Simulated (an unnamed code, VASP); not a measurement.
# Two plane-wave programs on WS

The input POSCAR:

```
WS
1.0
    3.0078900000      0.0000000000      0.0000000000
    0.0000000000      3.0078900000      0.0000000000
    0.0000000000      0.0000000000      3.0078900000
W S
1 1
Direct
    0.5000000000      0.5000000000      0.5000000000
    0.0000000000      0.0000000000      0.0000000000
```

INCAR.step1

```
SYSTEM = WS
PREC = Accurate
ENCUT = 520
EDIFF = 1E-5
ISMEAR = -1
SIGMA = 0.05
LREAL = .False.
LASPH = .True.
NELM = 80
ALGO = Normal
ISIF = 2
LWAVE = .True.
LCHARG = .False.
GGA = PE
NBANDS = 17
```

INCAR.step2

```
SYSTEM = WS
PREC = Accurate
ENCUT = 520
EDIFF = 1E-6
ISMEAR = -1
SIGMA = 0.05
LREAL = .False.
LASPH = .True.
NELM = 80
ALGO = Normal
ISIF = 2
LWAVE = .False.
LCHARG = .False.
METAGGA = R2SCAN
LHFCALC = .True.
AEXX = 0.5
LMIXTAU = .True.
PRECFOCK = Normal
ISTART = 1
NBANDS = 17
```

KPOINTS

```
regular mesh
0
Gamma
  5 5 5
  0 0 0
```

File input.yaml:

```yaml
crystal:
  lattice:
    - [3.00789, 0.0, 0.0]
    - [0.0, 3.00789, 0.0]
    - [0.0, 0.0, 3.00789]
  atoms:
    - { symbol: W, position: [0.5, 0.5, 0.5] }
    - { symbol: S, position: [0.0, 0.0, 0.0] }
hamiltonian:
  xc: r2scan50
  pseudopotentials: { kind: paw }
kpoints:
  mp_grid: { grid: [5, 5, 5] }
scf:
  occupations: { method: fermi_dirac, width: 0.05 }
output:
  forces: true
  stress: true
  eigenvalues: true
```

Alike in both runs: task single point; functional r2SCAN50; k mesh 5 × 5 × 5; occupations fermi-dirac, width 0.05 eV; no spin polarisation.

|  | VASP | unnamed code |
| --- | --- | --- |
| version | VASP 6.6.1 | unnamed code |
| potentials or method | VASP PAW PBE potentials, release 64 (W_sv, S) | unnamed-code PAW |
| plane-wave cutoff (eV) | 520 | 500 |
| valence electrons in the cell | 20 | 20 |

|  | VASP | unnamed code | unnamed code less VASP |
| --- | --- | --- | --- |
| gap on the k mesh at the Fermi level (eV) | none | none | - |
| pressure (GPa) | -17.8 | -16.4 | +1.38 |

VASP's potentials were made for PBE, not for r2SCAN50. A gap of «none» marks a metal or a gap that the smearing closes.

The k mesh is coarse, so the values compare programs but aren't converged. Spin-orbit coupling is off throughout.

Cost of the runs:

- unnamed code: 16 s of wall time on 2 threads of an Arm Neoverse V2, started by `dft run input.yaml --threads 2 --pin off --max-ram 5632MiB --backend cpu --events-out ev --progress --plain --runs-dir out`.

Each run was timed once on a shared host, so it is rough. A run may also have computed things that aren't shown. The unnamed code was a development build. These times show the scale of the cost.
